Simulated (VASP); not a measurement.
CrTeSe, 3 atoms in the cell. The cell holds a slab with vacuum, 3 atoms: a = 3.318 Å, b = 3.318 Å, c = 30.753 Å, α = 90.00°, β = 90.00°, γ = 120.00°.  This cell differs from its parent crystal: strain -1.0%.

* Program: VASP 6.6.1
* Task: single point
* Functional: PBE
* Potentials or basis: VASP PAW PBE potentials, release 64 (Cr_pv, Se, Te)
* Cutoff: 520 eV
* k mesh: 12 × 12 × 1
* Occupations: fermi-dirac, width 0.02 eV
* Spin: no spin polarisation
* Dipole correction: yes
* Further INCAR settings: ALGO = Normal; EDIFF = 1e-06; NBANDS = 19

Potentials or basis: VASP PAW PBE potentials, release 64 (Cr_pv, Se, Te).

Launch:

```sh
$ cat potpaw_PBE.64/Cr_pv/POTCAR potpaw_PBE.64/Se/POTCAR potpaw_PBE.64/Te/POTCAR > POTCAR
$ mpirun -np 1 vasp_std > vasp.out
```

Hardware: 1 thread of Intel(R) Xeon(R) 6975P-C (Granite Rapids), with other jobs on the host.

Task: How long does it take, and how much memory?

Result: Run time: 120 s on 1 thread of Intel(R) Xeon(R) 6975P-C (Granite Rapids), with other jobs on the host, peak memory 0.53 GiB. Counts: scf iterations 25, k points 19.
